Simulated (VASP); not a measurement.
# Fe2O (antifluorite type) (Fm-3m) in VASP: notebook, part 2 of 3

VASP 6.6.1.

### Step 3. Single point, PBE

This run uses another cell than the first one, of 10.19 Å³/atom.

File INCAR:

```
PREC = Accurate
ENCUT = 520
EDIFF = 1E-7
ISMEAR = -1
SIGMA = 0.06122561905347299
LREAL = False
LASPH = True
NELM = 60
ALGO = Normal
ISIF = 2
LWAVE = False
LCHARG = True
GGA = PE
LELF = True
LVHAR = True
NBANDS = 18
```

File KPOINTS:

```
Automatic mesh
0
Gamma
  19 19 19
```

File POSCAR:

```
Fe2O
1.0
    0.0000000000      2.4817248902      2.4817248902
    2.4817248902      0.0000000000      2.4817248902
    2.4817248902      2.4817248902      0.0000000000
Fe O
2 1
Direct
    0.2500000000      0.2500000000      0.2500000000
    0.7500000000      0.7500000000      0.7500000000
    0.0000000000      0.0000000000      0.0000000000
```

Potentials or basis: VASP PAW PBE potentials, release 64 (Fe, O).

Started as:

```console
$ cat potpaw_PBE.64/Fe/POTCAR potpaw_PBE.64/O/POTCAR > POTCAR
$ mpirun -np 1 vasp_std > vasp.out
```

OUTCAR:

```text
PREC = Accurate
   ENCUT = 520
   EDIFF = 1E-7
   ISMEAR = -1
   LREAL = False
   LASPH = True
   NELM = 60
   ISIF = 2
   GGA = PE

 ion  position               nearest neighbor table
   1  0.250  0.250  0.250-   3 2.15   3 2.15   3 2.15   3 2.15   2 2.48   2 2.48   2 2.48   2 2.48
                             2 2.48   2 2.48
   2  0.750  0.750  0.750-   3 2.15   3 2.15   3 2.15   3 2.15   1 2.48   1 2.48   1 2.48   1 2.48
                             1 2.48   1 2.48
   3  0.000  0.000  0.000-   2 2.15   2 2.15   2 2.15   1 2.15   2 2.15   1 2.15   1 2.15   1 2.15

  LATTYP: Found a face centered cubic cell.
 ALAT       =     4.9634497804

  Lattice vectors:

 A1 = (   0.0000000000,   2.4817248902,   2.4817248902)
 A2 = (   2.4817248902,   0.0000000000,   2.4817248902)
 A3 = (   2.4817248902,   2.4817248902,   0.0000000000)

Analysis of symmetry for initial positions (statically):
=====================================================================
 Subroutine PRICEL returns:
 Original cell was already a primitive cell.

 Routine SETGRP: Setting up the symmetry group for a
 face centered cubic supercell.

 Subroutine GETGRP returns: Found 48 space group operations
 (whereof 48 operations were pure point group operations)
 out of a pool of 48 trial point group operations.

The static configuration has the point symmetry O_h .

Analysis of symmetry for dynamics (positions and initial velocities):
=====================================================================
 Subroutine PRICEL returns:
 Original cell was already a primitive cell.

 Routine SETGRP: Setting up the symmetry group for a
 face centered cubic supercell.

 Subroutine GETGRP returns: Found 48 space group operations
 (whereof 48 operations were pure point group operations)
 out of a pool of 48 trial point group operations.

The dynamic configuration has the point symmetry O_h .

 Subroutine INISYM returns: Found 48 space group operations
 (whereof 48 operations are pure point group operations),
 and found     1 'primitive' translations

----------------------------------------------------------------------------------------

                                     Primitive cell

  volume of cell :      30.5697

  direct lattice vectors                    reciprocal lattice vectors
     0.000000000  2.481724890  2.481724890    -0.201472775  0.201472775  0.201472775
     2.481724890  0.000000000  2.481724890     0.201472775 -0.201472775  0.201472775
     2.481724890  2.481724890  0.000000000     0.201472775  0.201472775 -0.201472775

  length of vectors
     3.509688998  3.509688998  3.509688998     0.348961082  0.348961082  0.348961082

  position of ions in fractional coordinates (direct lattice)
     0.250000000  0.250000000  0.250000000
     0.750000000  0.750000000  0.750000000
     0.000000000  0.000000000  0.000000000

  ion indices of the primitive-cell ions
   primitive index   ion index
                 1           1
                 2           2
                 3           3

----------------------------------------------------------------------------------------

 KPOINTS: Automatic mesh

Automatic generation of k-mesh.
 Grid dimensions read from file:
 generate k-points for:   19   19   19

 Generating k-lattice:

  Cartesian coordinates                     Fractional coordinates (reciprocal lattice)
    -0.010603830  0.010603830  0.010603830     0.052631579  0.000000000  0.000000000
     0.010603830 -0.010603830  0.010603830     0.000000000  0.052631579  0.000000000
     0.010603830  0.010603830 -0.010603830     0.000000000  0.000000000  0.052631579

  Length of vectors
     0.018366373  0.018366373  0.018366373

  Shift w.r.t. Gamma in fractional coordinates (k-lattice)
     0.000000000  0.000000000  0.000000000

 Subroutine IBZKPT returns following result:
 ===========================================

 Found    220 irreducible k-points:

 Following reciprocal coordinates:
            Coordinates               Weight
  0.000000  0.000000  0.000000      1.000000
  0.052632  0.000000  0.000000      8.000000
  0.105263  0.000000  0.000000      8.000000
  0.157895  0.000000  0.000000      8.000000
  0.210526  0.000000  0.000000      8.000000
  0.263158  0.000000  0.000000      8.000000
[... 16 lines left out ...]
 -0.315789  0.052632  0.000000     24.000000
 -0.263158  0.052632  0.000000     24.000000
 [... further k-points ...]
   k-points           NKPTS =    220   k-points in BZ     NKDIM =    220   number of bands    NBANDS=     18
   number of dos      NEDOS =    301   number of ions     NIONS =      3
   total plane-waves  NPLWV =  21952
   dimension x,y,z NGX =    28 NGY =   28 NGZ =   28
   dimension x,y,z NGXF=    56 NGYF=   56 NGZF=   56
   ions per type =               2   1
   NGX,Y,Z   is equivalent  to a cutoff of  13.26, 13.26, 13.26 a.u.
   NGXF,Y,Z  is equivalent  to a cutoff of  26.53, 26.53, 26.53 a.u.
 SYSTEM =  unknown system
   PREC   = accura    normal or accurate (medium, high low for compatibility)
   ISTART =      0    job   : 0-new  1-cont  2-samecut
   ICHARG =      2    charge: 1-file 2-atom 10-const
   ISPIN  =      1    spin polarized calculation?
   LNONCOLLINEAR =      F non collinear calculations
   LSORBIT =      F    spin-orbit coupling
   LASPH  =      T    aspherical Exc in radial PAW
   ENCUT  =  520.0 eV  38.22 Ry    6.18 a.u.   6.53  6.53  6.53*2*pi/ulx,y,z
   NELM   =     60;   NELMIN=  2; NELMDL= -5     # of ELM steps
   EDIFF  = 0.1E-06   stopping-criterion for ELM
   LREAL  =      F    real-space projection
   EDIFFG = 0.1E-05   stopping-criterion for IOM
   NSW    =      0    number of steps for IOM
   IBRION =     -1    ionic relax: 0-MD 1-quasi-New 2-CG
   NFREE  =      0    steps in history (QN), initial steepest desc. (CG)
   ISIF   =      2    stress and relaxation
   ISYM   =      2    0-nonsym 1-usesym 2-fastsym
   POTIM  = 0.5000    time-step for ionic-motion
   TEBEG  =    0.0;   TEEND  =   0.0 temperature during run
   PSTRESS=    0.0 pullay stress
   NELECT =      22.0000    total number of electrons
   NUPDOWN=      -1.0000    fix difference up-down
   EMIN   =  10.00;   EMAX   =-10.00  energy-range for DOS
   EFERMI =   0.00;   METHOD = LEGACY
   ISMEAR =    -1;   SIGMA  =   0.06  broadening in eV -4-tet -1-fermi 0-gaus
   EFERMI_NEDOS =   21; number of points for ismear=-14 and -15
   IALGO  =     38    algorithm
   IMIX   =      4    mixing-type and parameters
     AMIX     =   0.40;   BMIX     =  1.00
     AMIX_MAG =   1.60;   BMIX_MAG =  1.00
  volume/ion in A,a.u.               =      10.19        68.76
  Fermi-wavevector in a.u.,A,eV,Ry     =   1.467074  2.772368 29.283912  2.152307
  Thomas-Fermi vector in A             =   2.582736
   LORBIT       =      0    0 simple, 1 ext, 2 COOP (PROOUT), +10 PAW based schemes
   GGA     = PE    functional components
   LHFCALC =     F    Hartree Fock is set to
   AEXX    =    0.0000 exact exchange contribution
   IVDW    =     0    specifies the selected vdW correction
   LEPSILON=     F    determine dielectric tensor
   LRPA    =     F    only Hartree local field effects (RPA)
 non-spin polarized calculation
  energy-cutoff  :      520.00
  volume of cell :       30.57
 maximum number of plane-waves:       869
 NGX is ok and might be reduce to    28
   NGX = 13   NGY = 13   NGZ = 13

 number of electron      21.9999992 magnetization

 Free energy of the ion-electron system (eV)
  ---------------------------------------------------
  ext. energy  EPLUGINS =         0.00000000
  ---------------------------------------------------
  free energy    TOTEN  =       -19.78990013 eV

  energy without entropy =      -19.71351244  energy(sigma->0) =      -19.75170628

 E-fermi :   6.2612     XC(G=0): -12.7070

 val. band max:        6.2598258678   @ k =  -0.3158   0.4211   0.2105
 cond. band min:       6.2660338658   @ k =   0.4737   0.2632   0.0000
 fundamental gap:      0.0062079980
 Fermi energy:         6.2612180894

 k-point     1 :       0.0000    0.0000    0.0000
  band No.  band energies     occupation
      1     -14.8730      2.00000
      2      -1.0282      2.00000
      3      -1.0282      2.00000
      4      -1.0282      2.00000
      5       2.9836      2.00000
      6       3.1340      2.00000
[... 481 lines left out ...]
      5       3.6267      2.00000
      6       3.7578      2.00000
[... 10 lines left out ...]
     17      15.7429      0.00000
     18      16.9182      0.00000

 [... further k-points ...]

------------------------ aborting loop because EDIFF is reached ----------------------------------------

  FORCE on cell =-STRESS in cart. coord.  units (eV):
  Direction    XX          YY          ZZ          XY          YZ          ZX
  --------------------------------------------------------------------------------------
  -------------------------------------------------------------------------------------
  Total       -1.3294048     -1.3294048     -1.3294048     -0.0000000      0.0000000      0.0000000
  in kB      -69.6749888    -69.6749888    -69.6749888     -0.0000000      0.0000000      0.0000000
  external PRESSURE =     -69.6749888 kB  Pullay stress =       0.0000000 kB

 VOLUME and BASIS-vectors are now :
 -----------------------------------------------------------------------------
  energy-cutoff  :      520.00
  volume of cell :       30.57
      direct lattice vectors                 reciprocal lattice vectors
     0.000000000  2.481724890  2.481724890    -0.201472775  0.201472775  0.201472775
     2.481724890  0.000000000  2.481724890     0.201472775 -0.201472775  0.201472775
     2.481724890  2.481724890  0.000000000     0.201472775  0.201472775 -0.201472775

 POSITION                                       TOTAL-FORCE (eV/Angst)
 -----------------------------------------------------------------------------------
      1.24086      1.24086      1.24086         0.000000      0.000000      0.000000
      3.72259      3.72259      3.72259        -0.000000     -0.000000     -0.000000
      0.00000      0.00000      0.00000        -0.000000     -0.000000      0.000000
 -----------------------------------------------------------------------------------
    total drift:                                0.000000      0.000000      0.000000

  FREE ENERGIE OF THE ION-ELECTRON SYSTEM (eV)
  ---------------------------------------------------
  free  energy   TOTEN  =       -19.7899001315 eV

  energy  without entropy=      -19.7135124385  energy(sigma->0) =      -19.75170628
```

stdout:

```text
POSCAR found type information on POSCAR FeO
 POSCAR found :  2 types and       3 ions
 scaLAPACK will be used
 LDA part: xc-table for (Slater+PW92), standard interpolation
 POSCAR, INCAR and KPOINTS ok, starting setup
 FFT: planning ... GRIDC
 FFT: planning ... GRID_SOFT
 FFT: planning ... GRID
 WAVECAR not read
 entering main loop
```

It took 2.8 min on 1 thread of Intel Xeon 8259CL, shared host; peak memory 0.25 GiB.

What came out:

| Item | Value |
| --- | --- |
| Free energy | -19.7899 eV |
| Pressure | -7.0 GPa |
| Band gap on the k mesh | zero (bands 11 and 12 overlap by 1.00 eV) |

Levels at points of the mesh, in eV from the Fermi level:
```csv
k point,band 9,band 10,band 11,band 12,band 13,band 14
"(0.00, 0.00, 0.00)",0.39,0.39,0.39,0.39,0.39,1.28
```

Caveat: the cell stands under tension; the run has no spin polarisation. With open d or f shells a metallic result of PBE can be an artefact of self-interaction; +U or a hybrid may open a gap.

(Continued in part 3 of 3.)
